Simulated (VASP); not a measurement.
# Hf36N (a cell with a defect) in VASP: further runs, part 2 of 3

VASP 6.6.1. The steps go on from the part before.

## (3) Single point, PBE

File INCAR:

```
SYSTEM = Hf36N
PREC = Accurate ; ENCUT = 520
EDIFF = 1E-6 ; ISMEAR = 1
SIGMA = 0.1 ; LREAL = Auto
LASPH = .TRUE. ; NELM = 100
ALGO = Normal ; ISIF = 2
LWAVE = .FALSE. ; LCHARG = .TRUE.
GGA = PE ; LELF = .TRUE.
LVHAR = .TRUE. ; NBANDS = 206
LUSENCCL = .FALSE.
```

File KPOINTS:

```
Automatic mesh
0
G
  2 2 2
  0 0 0
```

File POSCAR:

```
Hf36N
1.0
    9.6169400400      0.0000000000      0.0000000000
   -4.8084700200      8.3285143800      0.0000000000
    0.0000000000      0.0000000000     10.1215442000
Hf N
36 1
Direct
    0.1137615656      0.2233162348      0.1237086489
    0.2231814058      0.1136226353      0.3767911420
    0.1099650677      0.2215043398      0.6256494386
    0.2215016370      0.1099388758      0.8746728903
    0.1103110547      0.5558405765      0.1230613966
    0.2230678858      0.4425972793      0.3767955271
    0.1104736922      0.5559951319      0.6245767937
    0.2216558868      0.4444691897      0.8747541900
    0.1102837458      0.8874341017      0.1232357050
    0.2210815076      0.7769732042      0.3756273365
    0.1104020329      0.8875784173      0.6244093663
    0.2226200962      0.7779723051      0.8749424439
    0.4429128809      0.2234729851      0.1235511487
    0.5557684803      0.1103029059      0.3771679469
    0.4447272615      0.2218272237      0.6257924399
    0.5558488572      0.1102066250      0.8759620798
    0.4430080121      0.5525911988      0.1236654135
    0.5524752956      0.4426480744      0.3768250931
    0.4445355470      0.5561317095      0.6256032160
    0.5563551759      0.4449149107      0.8746923791
    0.4449086404      0.8890540823      0.1248506275
    0.5559974658      0.7788094956      0.3772381129
    0.4436963096      0.8885233604      0.6254190674
    0.5555288180      0.7786150205      0.8759388950
    0.7771479150      0.2216027498      0.1247887830
    0.8869484539      0.1098894289      0.3771906823
    0.7776989478      0.2222781702      0.6255451620
    0.8876020521      0.1104672788      0.8761194965
    0.7791833111      0.5560974623      0.1232467021
    0.8891373980      0.4447225911      0.3755787799
    0.7787110280      0.5559618872      0.6242099654
    0.8883476042      0.4438694679      0.8747005577
    0.7770907493      0.8885885140      0.1246664705
    0.8887058995      0.7772806752      0.3756048501
    0.7776838608      0.8886318377      0.6257672703
    0.8885896046      0.7775929618      0.8747705199
    0.3331946621      0.3331431557      0.2502765545
```

Potentials or basis: VASP PAW PBE potentials, release 64 (Hf_pv, N).

Command:

```sh
$ cat potpaw_PBE.64/Hf_pv/POTCAR potpaw_PBE.64/N/POTCAR > POTCAR
$ mpirun -np 1 vasp_std > vasp.out
```

OUTCAR:

```text
SYSTEM = Hf36N
   PREC = Accurate
   ENCUT = 520
   EDIFF = 1E-6
   ISMEAR = 1
   LREAL = Auto
   LASPH = .TRUE.
   NELM = 100
   ISIF = 2
   GGA = PE

 ion  position               nearest neighbor table
   1  0.114  0.223  0.124-  37 2.23   8 3.12   4 3.12  28 3.13   2 3.15   6 3.15  13 3.16  17 3.17
                            26 3.19   9 3.21   5 3.21  33 3.23  25 3.23
   2  0.223  0.114  0.377-  37 2.23   3 3.12  15 3.12  11 3.13   1 3.15  13 3.15   6 3.16  18 3.17
                             9 3.18  14 3.21  26 3.22  34 3.23  10 3.23
   3  0.110  0.222  0.626-   6 3.12   2 3.12  26 3.13   8 3.13   4 3.13  28 3.14  35 3.20  27 3.20
                            11 3.21   7 3.21  19 3.22  15 3.22
   4  0.222  0.110  0.875-   1 3.12  13 3.12   9 3.12  15 3.13   3 3.13  11 3.14  12 3.20  36 3.20
                            28 3.21  16 3.21   8 3.22  20 3.22
   5  0.110  0.556  0.123-  12 3.12  32 3.12   8 3.12  30 3.15  10 3.15   6 3.18  29 3.19   9 3.19
                            25 3.21  21 3.21   1 3.21  17 3.22
   6  0.223  0.443  0.377-  37 2.23   3 3.12  19 3.12   7 3.14   1 3.15  17 3.15   2 3.16  18 3.17
                             5 3.18  26 3.22  22 3.22  30 3.22  10 3.23
   7  0.110  0.556  0.625-  10 3.12  30 3.12  32 3.14   6 3.14  12 3.14   8 3.14  11 3.19  31 3.19
                            23 3.20  27 3.20  19 3.21   3 3.21
[... 1878 lines left out ...]
    193       5.4347     -0.00000
    194       5.4377     -0.00000
 [bands above 194 left out]

------------------------ aborting loop because EDIFF is reached ----------------------------------------

  FORCE on cell =-STRESS in cart. coord.  units (eV):
  Direction    XX          YY          ZZ          XY          YZ          ZX
  --------------------------------------------------------------------------------------
  -------------------------------------------------------------------------------------
  Total       -1.3230722     -1.2103652      5.8350110     -0.0537198     -0.0002940     -0.0278186
  in kB       -2.6148267     -2.3920804     11.5319045     -0.1061680     -0.0005811     -0.0549786
  external PRESSURE =       2.1749991 kB  Pullay stress =       0.0000000 kB

 VOLUME and BASIS-vectors are now :
 -----------------------------------------------------------------------------
  energy-cutoff  :      520.00
  volume of cell :      810.68
      direct lattice vectors                 reciprocal lattice vectors
     9.616940040  0.000000000  0.000000000     0.103983179  0.060034717 -0.000000000
    -4.808470020  8.328514380  0.000000000     0.000000000  0.120069433  0.000000000
     0.000000000  0.000000000 10.121544200     0.000000000 -0.000000000  0.098799154

 POSITION                                       TOTAL-FORCE (eV/Angst)
 -----------------------------------------------------------------------------------
      0.02023      1.85989      1.25212         0.043953      0.029230      0.034504
      1.59997      0.94631      3.81371         0.015191      0.058529     -0.034727
     -0.00757      1.84480      6.33254        -0.005951      0.002125      0.006758
      1.60153      0.91563      8.85304        -0.004726      0.006668     -0.000686
     -1.61189      4.62933      1.24557        -0.007919      0.005859     -0.006946
      0.01701      3.68618      3.81375         0.059967     -0.019410     -0.036854
[... 29 lines left out ...]
      4.80648      6.47619      8.85403        -0.005034      0.004133      0.001200
      1.60240      2.77459      2.53319        -0.007677     -0.003160     -0.007149
 -----------------------------------------------------------------------------------
    total drift:                                0.001655      0.000440      0.010676

  FREE ENERGIE OF THE ION-ELECTRON SYSTEM (eV)
  ---------------------------------------------------
  free  energy   TOTEN  =      -369.1891652765 eV

  energy  without entropy=     -369.1178438567  energy(sigma->0) =     -369.16539147
```

OSZICAR:

```text
N       E                     dE             d eps       ncg     rms          rms(c)
DAV:   1     0.193794713066E+04    0.19379E+04   -0.20245E+05  3304   0.171E+03
DAV:   2    -0.207307028016E+03   -0.21453E+04   -0.20890E+04  3624   0.449E+02
DAV:   3    -0.373342346135E+03   -0.16604E+03   -0.15812E+03  4280   0.683E+01
DAV:   4    -0.384832330962E+03   -0.11490E+02   -0.10953E+02  4088   0.141E+01
[... 10 lines left out ...]
DAV:  15    -0.369189159800E+03    0.18290E-04   -0.26542E-04  4344   0.281E-02    0.685E-02
DAV:  16    -0.369189170276E+03   -0.10476E-04   -0.97173E-05  4144   0.151E-02    0.524E-02
DAV:  17    -0.369189168977E+03    0.12985E-05   -0.62245E-06  2928   0.535E-03    0.394E-02
DAV:  18    -0.369189165890E+03    0.30865E-05   -0.44767E-06  2824   0.446E-03    0.104E-02
DAV:  19    -0.369189165277E+03    0.61398E-06   -0.14297E-06  2360   0.317E-03
   1 F= -.36918917E+03 E0= -.36916539E+03  d E =-.713214E-01
```

stdout:

```text
Offloading initialized ...    1 GPUs detected
 POSCAR found type information on POSCAR HfN
 POSCAR found :  2 types and      37 ions
 scaLAPACK will be used selectively (only on CPU)
 LDA part: xc-table for (Slater+PW92), standard interpolation
 POSCAR, INCAR and KPOINTS ok, starting setup
 FFT: planning ... GRIDC
 FFT: planning ... GRID_SOFT
 FFT: planning ... GRID
 WAVECAR not read
 entering main loop
```

It took 8 min on 1 × NVIDIA H100 80GB with 1 thread of AMD EPYC 7R13 (Zen 3), shared host; peak memory 2.1 GiB.

Results:

```
Free energy            : -369.1892 eV
Pressure               : 0.2 GPa
Largest force          : 0.073 eV/Å
Band gap on the k mesh : zero (an odd number of electrons rules out a gap without spin polarisation)
```

Forces in eV/Å, atoms in the order of the input:
```
Hf   0.044  0.029  0.035
Hf   0.015  0.059 -0.035
Hf  -0.006  0.002  0.007
Hf  -0.005  0.007 -0.001
Hf  -0.008  0.006 -0.007
Hf   0.060 -0.019 -0.037
Hf  -0.004 -0.001  0.002
Hf   0.003 -0.002 -0.003
Hf  -0.002 -0.007 -0.006
Hf   0.009  0.004 -0.008
Hf  -0.002 -0.005  0.002
Hf  -0.007 -0.005 -0.003
Hf  -0.056  0.026  0.035
Hf   0.008 -0.005  0.012
Hf  -0.001 -0.008  0.000
Hf   0.004  0.001 -0.007
Hf  -0.012 -0.061  0.037
Hf  -0.054 -0.028 -0.042
Hf   0.004  0.000  0.004
Hf   0.000 -0.002  0.002
Hf  -0.001 -0.005  0.007
Hf  -0.004  0.003  0.008
Hf   0.001  0.002  0.002
Hf   0.007  0.001 -0.004
Hf   0.013 -0.007  0.003
Hf   0.005  0.003 -0.001
Hf  -0.001  0.006 -0.001
Hf  -0.002 -0.001 -0.002
Hf  -0.004 -0.004 -0.006
Hf  -0.008 -0.001  0.001
Hf   0.002  0.001  0.008
Hf   0.003 -0.003  0.002
Hf   0.001  0.015  0.003
Hf   0.003  0.004  0.000
Hf   0.007 -0.007 -0.003
Hf  -0.005  0.004  0.001
N   -0.008 -0.003 -0.007
```

Caveat: the k points lie up to 0.38 Å⁻¹ apart, too coarse for converged energies and pressures of a metal; spin-orbit coupling is left out, which moves the levels of the heavy elements.

## (4) Single point, PBE

File INCAR:

```
SYSTEM = Hf36N
PREC = Accurate
ENCUT = 520
EDIFF = 1E-7
ISMEAR = 1
SIGMA = 0.1
LREAL = Auto
LASPH = .TRUE.
NELM = 80
ALGO = Normal
ISIF = 2
LWAVE = .FALSE.
LCHARG = .TRUE.
GGA = PE
LELF = .TRUE.
LVHAR = .TRUE.
NBANDS = 206
LUSENCCL = .FALSE.
```

File KPOINTS:

```
regular mesh
0
G
  2 2 2
  0 0 0
```

File POSCAR:

```
Hf36N
1.0
    9.6169400400      0.0000000000      0.0000000000
   -4.8084700200      8.3285143800      0.0000000000
    0.0000000000      0.0000000000     10.1215442000
Hf N
36 1
Direct
    0.1097236537      0.2211859061      0.1248662235
    0.2228042653      0.1130942395      0.3738558984
    0.1131438004      0.2228613550      0.6270041285
    0.2210048059      0.1094443689      0.8759040938
    0.1097152799      0.5553005961      0.1262324182
    0.2227673442      0.4422795990      0.3738798078
    0.1098163573      0.5555971676      0.6274318300
    0.2210415326      0.4441531624      0.8759183208
    0.1096777166      0.8870632460      0.1261584176
    0.2209544597      0.7767763499      0.3750325963
    0.1097603829      0.8867706368      0.6273712661
    0.2218654707      0.7772368162      0.8759131833
    0.4440831164      0.2209754244      0.1248219615
    0.5554503558      0.1097126040      0.3734639621
    0.4423875883      0.2229580109      0.6269330919
    0.5553836178      0.1098293115      0.8745767271
    0.4440266638      0.5557748704      0.1248088212
    0.5519190972      0.4423279870      0.3736994005
    0.4424229965      0.5520162168      0.6269155056
    0.5555438832      0.4441020128      0.8759588285
    0.4434031219      0.8880958431      0.1249636394
    0.5554266549      0.7783675100      0.3733869976
    0.4441784787      0.8883939755      0.6257232963
    0.5553842325      0.7781913681      0.8745672424
    0.7771703616      0.2219557914      0.1250117546
    0.8868553588      0.1097569096      0.3733330533
    0.7768742569      0.2208946177      0.6256840730
    0.8870111436      0.1098704953      0.8747350034
    0.7782798316      0.5555422959      0.1260707828
    0.8883519353      0.4443411911      0.3751685439
    0.7782639926      0.5554517635      0.6273586198
    0.8879176661      0.4433697094      0.8758040102
    0.7771671379      0.8879096154      0.1249420024
    0.8883608620      0.7767458522      0.3751208240
    0.7768261068      0.8885737194      0.6256357602
    0.8878956305      0.7772680342      0.8757257613
    0.3325684488      0.3325839248      0.5003702893
```

Command:

```sh
$ cat potpaw_PBE.64/Hf_pv/POTCAR potpaw_PBE.64/N/POTCAR > POTCAR
$ mpirun -np 1 vasp_std > vasp.out
```

Run time: 9.5 min. Hardware: 1 × NVIDIA H100 80GB with 1 thread of AMD EPYC 7R13 (Zen 3), shared host; peak memory 2.1 GiB.

It converged, with:

- Free energy: -369.1894 eV
- Pressure: 0.2 GPa
- Largest force: 0.071 eV/Å
- Band gap on the k mesh: zero (an odd number of electrons rules out a gap without spin polarisation)

Forces in eV/Å, atoms in the order of the input:
```
Hf  -0.001  0.000  0.001
Hf   0.000  0.060  0.035
Hf   0.052  0.029 -0.038
Hf   0.000  0.004 -0.001
Hf  -0.002  0.001 -0.003
Hf   0.052 -0.029  0.035
Hf  -0.004  0.000  0.007
Hf   0.001 -0.001 -0.002
Hf   0.002 -0.002  0.000
Hf  -0.001  0.001 -0.004
Hf   0.000 -0.002  0.008
Hf  -0.002 -0.001 -0.002
Hf  -0.002  0.001  0.003
Hf   0.002 -0.001 -0.009
Hf  -0.051  0.028 -0.036
Hf   0.003  0.000  0.001
Hf   0.001 -0.002  0.003
Hf  -0.048 -0.032  0.036
Hf  -0.004 -0.056 -0.035
Hf   0.000 -0.001 -0.001
Hf   0.001 -0.001  0.002
Hf  -0.001  0.004 -0.007
Hf   0.001  0.000  0.003
Hf  -0.001  0.003  0.001
Hf   0.000  0.002  0.001
Hf  -0.002 -0.001 -0.009
Hf  -0.002  0.002  0.007
Hf  -0.002 -0.003 -0.002
Hf   0.001 -0.002  0.004
Hf   0.002 -0.002 -0.007
Hf   0.002  0.000  0.009
Hf   0.001 -0.002 -0.002
Hf   0.001  0.001  0.003
Hf   0.000  0.001 -0.006
Hf   0.000  0.000  0.007
Hf   0.001  0.000 -0.001
N   -0.001 -0.001  0.000
```

Stress tensor (GPa, compression positive):
```
-0.25 -0.01  0.00
-0.01 -0.24  0.00
 0.00  0.00  1.15
```

Levels at points of the mesh, in eV from the Fermi level:
```tsv
k point	band 178	band 179	band 180	band 181	band 182	band 183	band 184	band 185	band 186	band 187
(0.00, 0.00, 0.00)	-0.64	-0.64	-0.26	-0.26	-0.22	-0.22	0.03	0.19	0.30	0.31
(0.50, 0.00, 0.00)	-0.39	-0.39	-0.33	-0.31	-0.18	-0.04	-0.02	0.00	0.02	0.03
(0.00, 0.50, 0.00)	-0.39	-0.39	-0.33	-0.31	-0.18	-0.04	-0.02	0.00	0.02	0.03
(0.50, 0.50, 0.00)	-0.39	-0.39	-0.33	-0.31	-0.18	-0.04	-0.02	0.00	0.02	0.03
(0.00, 0.00, 0.50)	-0.49	-0.49	-0.07	-0.02	-0.02	0.01	0.01	0.01	0.01	0.07
(0.50, 0.00, 0.50)	-0.76	-0.50	-0.01	0.05	0.08	0.16	0.22	0.26	0.27	0.28
(0.00, 0.50, 0.50)	-0.76	-0.50	-0.01	0.05	0.08	0.16	0.22	0.26	0.27	0.28
(0.50, 0.50, 0.50)	-0.76	-0.50	-0.01	0.05	0.08	0.16	0.22	0.26	0.27	0.28
```

Caveat: the k points lie up to 0.38 Å⁻¹ apart, too coarse for converged energies and pressures of a metal; spin-orbit coupling is left out, which moves the levels of the heavy elements.

## (5) Single point, PBE

File INCAR:

```
SYSTEM = Hf36N
  PREC = Accurate
  ENCUT = 520
  EDIFF = 1E-6
  ISMEAR = 1
  SIGMA = 0.1
  LREAL = Auto
  LASPH = .True.
  NELM = 60
  ALGO = Normal
  ISIF = 2
  LWAVE = .False.
  LCHARG = .True.
  GGA = PE
  LELF = .True.
  LVHAR = .True.
  NBANDS = 206
  LUSENCCL = .False.
```

File KPOINTS:

```
Automatic mesh
0
Gamma
  2 2 2
  0 0 0
```

File POSCAR:

```
Hf36N
1.0
    9.6169400400      0.0000000000      0.0000000000
   -4.8084700200      8.3285143800      0.0000000000
    0.0000000000      0.0000000000     10.1215442000
Hf N
36 1
Direct
    0.1132689967      0.2228411834      0.1238188536
    0.2226888357      0.1131476704      0.3769013823
    0.1094724444      0.2210293356      0.6257596543
    0.2210090204      0.1094638201      0.8747831186
    0.1098184673      0.5553655537      0.1231716204
    0.2225753571      0.4421223080      0.3769057295
    0.1099811021      0.5555200830      0.6246869919
    0.2211632541      0.4439941905      0.8748644303
    0.1097912077      0.8869591458      0.1233459021
    0.2205889439      0.7764982691      0.3757375283
    0.1099094340      0.8871034692      0.6245196262
    0.2221275967      0.7774973668      0.8750526427
    0.4424202658      0.2229979940      0.1236613678
    0.5552758987      0.1098278706      0.3772782023
    0.4442346953      0.2213522023      0.6259026167
    0.5553562741      0.1097315750      0.8760722499
    0.4425154305      0.5521162347      0.1237755796
    0.5519827575      0.4421730974      0.3769352704
    0.4440429775      0.5556567221      0.6257134163
    0.5558625567      0.4444398882      0.8748025820
    0.4444161088      0.8885791226      0.1249608731
    0.5555048740      0.7783344909      0.3773483497
    0.4432037805      0.8880484157      0.6255292547
    0.5550361898      0.7781399784      0.8760491309
    0.7766553945      0.2211277925      0.1248990248
    0.8864558967      0.1094144716      0.3773009261
    0.7772063593      0.2218031831      0.6256553224
    0.8871094527      0.1099922457      0.8762297358
    0.7786907388      0.5556225023      0.1233568688
    0.8886448813      0.4442476570      0.3756890179
    0.7782184650      0.5554869439      0.6243201507
    0.8878550614      0.4433944437      0.8748107823
    0.7765981774      0.8881134933      0.1247767114
    0.8882132600      0.7768056468      0.3757151009
    0.7771912375      0.8881568384      0.6258775217
    0.8880969744      0.7771179474      0.8748807321
    0.3327020984      0.3326682135      0.2503867937
```

Command:

```sh
$ cat potpaw_PBE.64/Hf_pv/POTCAR potpaw_PBE.64/N/POTCAR > POTCAR
$ mpirun -np 1 vasp_std > vasp.out
```

Wall time 8 min (1 × NVIDIA H100 80GB with 1 thread of AMD EPYC 7R13 (Zen 3), shared host); peak memory 2.1 GiB.

It converged, with:

```yaml
Free_energy: -369.1892 eV
Pressure: 0.2 GPa
Largest_force: 0.074 eV/Å
Band_gap_on_the_k_mesh: zero (an odd number of electrons rules out a gap without spin polarisation)
```

Forces in eV/Å, atoms in the order of the input:
```
Hf   0.043  0.029  0.034
Hf   0.015  0.058 -0.035
Hf  -0.006  0.002  0.007
Hf  -0.005  0.006 -0.001
Hf  -0.008  0.006 -0.007
Hf   0.060 -0.020 -0.037
Hf  -0.003 -0.001  0.002
Hf   0.004 -0.002 -0.004
Hf  -0.002 -0.007 -0.006
Hf   0.009  0.004 -0.007
Hf  -0.002 -0.005  0.001
Hf  -0.006 -0.005 -0.004
Hf  -0.057  0.026  0.035
Hf   0.008 -0.005  0.012
Hf  -0.002 -0.008  0.001
Hf   0.005  0.001 -0.007
Hf  -0.012 -0.062  0.037
Hf  -0.054 -0.028 -0.043
Hf   0.004  0.000  0.005
Hf   0.000 -0.002  0.003
Hf  -0.002 -0.004  0.007
Hf  -0.003  0.003  0.008
Hf   0.001  0.002  0.003
Hf   0.007  0.001 -0.004
Hf   0.013 -0.006  0.003
Hf   0.005  0.003 -0.001
Hf  -0.001  0.006 -0.001
Hf  -0.001 -0.001 -0.002
Hf  -0.004 -0.004 -0.006
Hf  -0.008 -0.001  0.002
Hf   0.001  0.001  0.009
Hf   0.003 -0.002  0.002
Hf   0.001  0.016  0.002
Hf   0.003  0.004  0.001
Hf   0.006 -0.007 -0.003
Hf  -0.005  0.004  0.000
N   -0.008 -0.003 -0.007
```

Stress tensor (GPa, compression positive):
```
-0.26 -0.01 -0.01
-0.01 -0.24  0.00
-0.01  0.00  1.15
```

Levels at points of the mesh, in eV from the Fermi level:
| k point | band 179 | band 180 | band 181 | band 182 | band 183 | band 184 | band 185 | band 186 |
| --- | --- | --- | --- | --- | --- | --- | --- | --- |
| (0.00, 0.00, 0.00) | -0.64 | -0.26 | -0.26 | -0.22 | -0.22 | 0.02 | 0.20 | 0.30 |
| (0.50, 0.00, 0.00) | -0.39 | -0.33 | -0.31 | -0.18 | -0.04 | -0.02 | 0.00 | 0.02 |
| (0.00, 0.50, 0.00) | -0.39 | -0.33 | -0.31 | -0.18 | -0.04 | -0.02 | 0.00 | 0.02 |
| (0.50, 0.50, 0.00) | -0.39 | -0.33 | -0.31 | -0.18 | -0.04 | -0.02 | 0.00 | 0.02 |
| (0.00, 0.00, 0.50) | -0.49 | -0.07 | -0.02 | -0.02 | 0.01 | 0.01 | 0.01 | 0.02 |
| (0.50, 0.00, 0.50) | -0.50 | -0.01 | 0.05 | 0.07 | 0.16 | 0.22 | 0.26 | 0.27 |
| (0.00, 0.50, 0.50) | -0.50 | -0.01 | 0.05 | 0.08 | 0.16 | 0.22 | 0.26 | 0.27 |
| (0.50, 0.50, 0.50) | -0.50 | -0.01 | 0.05 | 0.08 | 0.16 | 0.22 | 0.26 | 0.27 |

Caveat: the k points lie up to 0.38 Å⁻¹ apart, too coarse for converged energies and pressures of a metal; spin-orbit coupling is left out, which moves the levels of the heavy elements.

(Part 2 of 3 ends here.)
